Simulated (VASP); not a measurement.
# Ta (Im-3m) in VASP: further runs, part 2 of 2

VASP 6.6.1. The steps go on from the part before.

## (4) Relaxation of cell and atoms, PBE

This run uses another cell than the first one, of 19.39 Å³/atom, 1.071 times its volume.

Contents of INCAR:

```
PREC = Accurate
ENCUT = 500
EDIFF = 1E-7
ISMEAR = 0
SIGMA = 0.1
LREAL = False
LASPH = True
NELM = 120
ALGO = Normal
ISIF = 3
LWAVE = False
LCHARG = False
GGA = PE
IBRION = 2
NSW = 80
EDIFFG = -0.05
GGA_COMPAT = False
NELMIN = 4
```

Contents of KPOINTS:

```
regular mesh
0
Gamma
  8 8 8
```

Contents of POSCAR:

```
Ta
1.0
   -1.6923302197      1.6923302197      1.6923302197
    1.6923302197     -1.6923302197      1.6923302197
    1.6923302197      1.6923302197     -1.6923302197
Ta
1
Direct
    0.0000000000      0.0000000000      0.0000000000
```

Potentials or basis: VASP PAW PBE potentials, release 64 (Ta_pv).

Run with:

```console
$ cat potpaw_PBE.64/Ta_pv/POTCAR > POTCAR
$ mpirun -np 1 vasp_std > vasp.out
```

OUTCAR:

```text
PREC = Accurate
   ENCUT = 500
   EDIFF = 1E-7
   ISMEAR = 0
   LREAL = False
   LASPH = True
   NELM = 120
   ISIF = 3
   GGA = PE
   IBRION = 2
   NSW = 80
   EDIFFG = -0.05
   NELMIN = 4

 ion  position               nearest neighbor table
   1  0.000  0.000  0.000-

  LATTYP: Found a body centered cubic cell.
 ALAT       =     3.3846604394

  Lattice vectors:

 A1 = (  -1.6923302197,   1.6923302197,   1.6923302197)
 A2 = (   1.6923302197,  -1.6923302197,   1.6923302197)
 A3 = (   1.6923302197,   1.6923302197,  -1.6923302197)

Analysis of symmetry for initial positions (statically):
=====================================================================
 Subroutine PRICEL returns:
 Original cell was already a primitive cell.

 Routine SETGRP: Setting up the symmetry group for a
 body centered cubic supercell.

 Subroutine GETGRP returns: Found 48 space group operations
 (whereof 48 operations were pure point group operations)
 out of a pool of 48 trial point group operations.

The static configuration has the point symmetry O_h .

Analysis of symmetry for dynamics (positions and initial velocities):
=====================================================================
 Subroutine PRICEL returns:
 Original cell was already a primitive cell.

 Routine SETGRP: Setting up the symmetry group for a
 body centered cubic supercell.

 Subroutine GETGRP returns: Found 48 space group operations
 (whereof 48 operations were pure point group operations)
 out of a pool of 48 trial point group operations.

The dynamic configuration has the point symmetry O_h .

 Subroutine INISYM returns: Found 48 space group operations
 (whereof 48 operations are pure point group operations),
 and found     1 'primitive' translations

----------------------------------------------------------------------------------------

                                     Primitive cell

  volume of cell :      19.3872

  direct lattice vectors                    reciprocal lattice vectors
    -1.692330220  1.692330220  1.692330220     0.000000000  0.295450613  0.295450613
     1.692330220 -1.692330220  1.692330220     0.295450613  0.000000000  0.295450613
     1.692330220  1.692330220 -1.692330220     0.295450613  0.295450613  0.000000000

  length of vectors
     2.931201924  2.931201924  2.931201924     0.417830263  0.417830263  0.417830263

  position of ions in fractional coordinates (direct lattice)
     0.000000000  0.000000000  0.000000000

  ion indices of the primitive-cell ions
   primitive index   ion index
                 1           1

----------------------------------------------------------------------------------------

 KPOINTS: regular mesh

Automatic generation of k-mesh.
 Grid dimensions read from file:
 generate k-points for:    8    8    8

 Generating k-lattice:

  Cartesian coordinates                     Fractional coordinates (reciprocal lattice)
     0.000000000  0.036931327  0.036931327     0.125000000  0.000000000  0.000000000
     0.036931327  0.000000000  0.036931327     0.000000000  0.125000000  0.000000000
     0.036931327  0.036931327  0.000000000     0.000000000  0.000000000  0.125000000

  Length of vectors
[... 44 lines left out ...]
   NGXF,Y,Z  is equivalent  to a cutoff of  27.22, 27.22, 27.22 a.u.
 SYSTEM =  unknown system
   PREC   = accura    normal or accurate (medium, high low for compatibility)
   ISTART =      0    job   : 0-new  1-cont  2-samecut
   ICHARG =      2    charge: 1-file 2-atom 10-const
   ISPIN  =      1    spin polarized calculation?
   LNONCOLLINEAR =      F non collinear calculations
   LSORBIT =      F    spin-orbit coupling
   LASPH  =      T    aspherical Exc in radial PAW
   ENCUT  =  500.0 eV  36.75 Ry    6.06 a.u.   5.34  5.34  5.34*2*pi/ulx,y,z
   NELM   =    120;   NELMIN=  4; NELMDL= -5     # of ELM steps
   EDIFF  = 0.1E-06   stopping-criterion for ELM
   LREAL  =      F    real-space projection
   EDIFFG = -.5E-01   stopping-criterion for IOM
   NSW    =     80    number of steps for IOM
   IBRION =      2    ionic relax: 0-MD 1-quasi-New 2-CG
   NFREE  =      1    steps in history (QN), initial steepest desc. (CG)
   ISIF   =      3    stress and relaxation
   ISYM   =      2    0-nonsym 1-usesym 2-fastsym
   POTIM  = 0.5000    time-step for ionic-motion
   TEBEG  =    0.0;   TEEND  =   0.0 temperature during run
   PSTRESS=    0.0 pullay stress
   NELECT =      11.0000    total number of electrons
   NUPDOWN=      -1.0000    fix difference up-down
   EMIN   =  10.00;   EMAX   =-10.00  energy-range for DOS
   EFERMI =   0.00;   METHOD = LEGACY
   ISMEAR =     0;   SIGMA  =   0.10  broadening in eV -4-tet -1-fermi 0-gaus
   EFERMI_NEDOS =   21; number of points for ismear=-14 and -15
   IALGO  =     38    algorithm
   IMIX   =      4    mixing-type and parameters
     AMIX     =   0.40;   BMIX     =  1.00
     AMIX_MAG =   1.60;   BMIX_MAG =  1.00
  volume/ion in A,a.u.               =      19.39       130.83
  Fermi-wavevector in a.u.,A,eV,Ry     =   1.355295  2.561137 24.991528  1.836826
  Thomas-Fermi vector in A             =   2.482395
   LORBIT       =      0    0 simple, 1 ext, 2 COOP (PROOUT), +10 PAW based schemes
   GGA     = PE    functional components
   LHFCALC =     F    Hartree Fock is set to
   AEXX    =    0.0000 exact exchange contribution
   IVDW    =     0    specifies the selected vdW correction
   LEPSILON=     F    determine dielectric tensor
   LRPA    =     F    only Hartree local field effects (RPA)
 conjugate gradient relaxation of ions
 non-spin polarized calculation
 Gauss-broadening in eV      SIGMA  =   0.10
  energy-cutoff  :      500.00
  volume of cell :       19.39
 maximum number of plane-waves:       531
 NGX is ok and might be reduce to    24
   NGX = 11   NGY = 11   NGZ = 11

--------------------------------------- Ionic step        1  -------------------------------------------

 number of electron      10.9999999 magnetization

 Free energy of the ion-electron system (eV)
  ---------------------------------------------------
  ext. energy  EPLUGINS =         0.00000000
  ---------------------------------------------------
  free energy    TOTEN  =       -11.78612914 eV

  energy without entropy =      -11.77941382  energy(sigma->0) =      -11.78277148

------------------------ aborting loop because EDIFF is reached ----------------------------------------

  FORCE on cell =-STRESS in cart. coord.  units (eV):
  Direction    XX          YY          ZZ          XY          YZ          ZX
  --------------------------------------------------------------------------------------
  -------------------------------------------------------------------------------------
  Total       -1.4369685     -1.4369685     -1.4369685     -0.0000000      0.0000000     -0.0000000
  in kB     -118.7524328   -118.7524328   -118.7524328     -0.0000000      0.0000000     -0.0000000
  external PRESSURE =    -118.7524328 kB  Pullay stress =       0.0000000 kB
[... 92 lines left out ...]
--------------------------------------- Ionic step        4  -------------------------------------------

 number of electron      11.0000001 magnetization

 Free energy of the ion-electron system (eV)
  ---------------------------------------------------
  ext. energy  EPLUGINS =         0.00000000
  ---------------------------------------------------
  free energy    TOTEN  =       -11.83671764 eV

  energy without entropy =      -11.83279523  energy(sigma->0) =      -11.83475643

 E-fermi :   5.4604     XC(G=0): -12.5817

 val. band max:        5.3633994992   @ k =   0.2500   0.0000   0.0000
 cond. band min:       5.5103302656   @ k =  -0.2500   0.2500   0.1250
 fundamental gap:      0.1469307663
 Fermi energy:         5.4603553297

 k-point     1 :       0.0000    0.0000    0.0000
  band No.  band energies     occupation
      1     -27.6268      2.00000
      2     -27.6268      2.00000
      3     -27.6268      2.00000
      4      -2.4565      2.00000
      5       6.1882      0.00000
      6       6.1882      0.00000
      7       6.1882      0.00000
      8       9.4376      0.00000
      9       9.4376      0.00000
[... 265 lines left out ...]
 k-point    24 :      -0.3750    0.3750    0.2500
  band No.  band energies     occupation
      1     -28.4877      2.00000
      2     -28.1625      2.00000
      3     -28.0567      2.00000
      4       2.6273      2.00000
      5       3.4856      2.00000
      6       6.7149      0.00000
      7       7.3952      0.00000
      8      10.8488      0.00000
      9      10.9348      0.00000

 [... further k-points ...]

------------------------ aborting loop because EDIFF is reached ----------------------------------------

  FORCE on cell =-STRESS in cart. coord.  units (eV):
  Direction    XX          YY          ZZ          XY          YZ          ZX
  --------------------------------------------------------------------------------------
  -------------------------------------------------------------------------------------
  Total       -0.0154766     -0.0154766     -0.0154766     -0.0000000     -0.0000000      0.0000000
  in kB       -1.3683984     -1.3683984     -1.3683984     -0.0000000     -0.0000000      0.0000000
  external PRESSURE =      -1.3683984 kB  Pullay stress =       0.0000000 kB
[... 16 lines left out ...]
  FREE ENERGIE OF THE ION-ELECTRON SYSTEM (eV)
  ---------------------------------------------------
  free  energy   TOTEN  =       -11.8367176353 eV

  energy  without entropy=      -11.8327952274  energy(sigma->0) =      -11.83475643

 reached required accuracy - stopping structural energy minimisation
```

CONTCAR:

```text
Ta
   1.00000000000000
    -1.6546444738224220    1.6546444738224220    1.6546444738224220
     1.6546444738224220   -1.6546444738224220    1.6546444738224220
     1.6546444738224220    1.6546444738224220   -1.6546444738224220
  Ta
     1
Direct
     0.0000000000000000    0.0000000000000000    0.0000000000000000

  0.00000000E+00  0.00000000E+00  0.00000000E+00
```

Run time: 26 s. Hardware: 1 thread of Intel Xeon 8259CL, shared host; peak memory 0.15 GiB.

Results:

* Free energy: -11.8367 eV
* Relaxed volume: 18.12 Å³/atom
* Relaxed cell: a = 2.866 Å, b = 2.866 Å, c = 2.866 Å, α = 109.47°, β = 109.47°, γ = 109.47°
* Space group after relaxing (to 0.05 Å): Im-3m (No. 229)
* Energy gained by relaxing: 50.6 meV/atom
* Ionic steps: 4
* Pressure after relaxing: -0.1 GPa

Step by step:
| step | energy change (eV) | largest force (eV/Å) | pressure (GPa) | volume (Å³) |
| --- | --- | --- | --- | --- |
| 1 | 0.0000 | 0.0000 | -11.88 | 19.39 |
| 2 | 0.2305 | 0.0000 | 41.19 | 15.63 |
| 3 | -0.0504 | 0.0000 | -0.79 | 18.18 |
| 4 | -0.0506 | 0.0000 | -0.14 | 18.12 |

Final structure:
```
CELL_PARAMETERS angstrom
-1.65464 1.65464 1.65464
1.65464 -1.65464 1.65464
1.65464 1.65464 -1.65464
ATOMIC_POSITIONS crystal
Ta 0.00000 0.00000 0.00000
```

Caveat: spin-orbit coupling is left out, which moves the levels of the heavy elements.

## (5) Overview

| task | cell | gap on the mesh (eV) | pressure (GPa) |
| --- | --- | --- | --- |
| single point | a = 2.865 Å, angles 109.5°, 1 atom | none | 0.0 |
| single point | a = 2.931 Å, angles 109.5°, 1 atom | none | -11.9 |
| relaxation of cell and atoms | relaxed from a = 2.931 Å, angles 109.5°, 1 atom | none | -0.1 |

Alike in all rows: level PBE; potentials or basis VASP PAW PBE potentials, release 64 (Ta_pv); no spin polarisation; k mesh 8 × 8 × 8; cutoff (eV) 500; smearing gaussian 0.1 eV.

Caveats: spin-orbit coupling is left out, which moves the levels of the heavy elements.

Absolute energies hang on the potentials; compare differences alone.
